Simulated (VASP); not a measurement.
Crystal: AgI.

```
I Ag
1.0
     4.59000    0.00000    0.00000
    -2.29500    3.97506    0.00000
     0.00000    0.00000    7.52000
I Ag
2 2
Direct
  0.33333 0.66667 0.50000
  0.66667 0.33333 0.00000
  0.33333 0.66667 0.13000
  0.66667 0.33333 0.63000
```

- Program: VASP 6.6.1
- Task: relaxation of cell and atoms
- Functional: PBEsol
- Potentials or basis: VASP PAW PBE potentials, release 64 (I, Ag)
- Cutoff: 500 eV
- k mesh: 7 × 7 × 4
- Occupations: fermi-dirac, width 0.05 eV
- Spin: no spin polarisation

At the start: pressure -0.7 GPa; volume 34.30 Å³/atom.

Problem. Where does the relaxation end?

Solution. Over 6 steps the energy falls by 2.4 meV/atom and the volume is 33.51 Å³/atom (-2.3 %); space group P6_3mc (No. 186, to 0.1 Å) before and after.

The path:
| step | energy change (eV) | largest force (eV/Å) | pressure (GPa) | volume (Å³) |
| --- | --- | --- | --- | --- |
| 1 | 0.0000 | 0.0787 | -0.75 | 137.21 |
| 2 | -0.0094 | 0.0393 | -0.02 | 134.05 |
| 3 | -0.0094 | 0.0358 | 0.06 | 133.81 |
| 4 | -0.0094 | 0.0368 | 0.04 | 133.88 |
| 5 | -0.0097 | 0.0200 | 0.00 | 133.99 |
| 6 | -0.0097 | 0.0098 | -0.02 | 134.06 |

Final structure:
```
CELL_PARAMETERS angstrom
4.54379 0.00000 0.00000
-2.27190 3.93504 0.00000
0.00000 0.00000 7.49772
ATOMIC_POSITIONS crystal
I 0.33333 0.66667 0.50094
I 0.66667 0.33333 0.00094
Ag 0.33333 0.66667 0.12906
Ag 0.66667 0.33333 0.62906
```

Caveat: the PAW data sets were made with another functional, which shifts forces and pressure a little.

Timing: the PBEsol cell relaxation behind this (4 atoms in its input) took 8.2 min of wall time on one MPI rank of AMD EPYC 7R43 (Zen 3). Launch command: `mpirun -np 1 vasp_std > vasp.out`. The host was shared with other jobs.
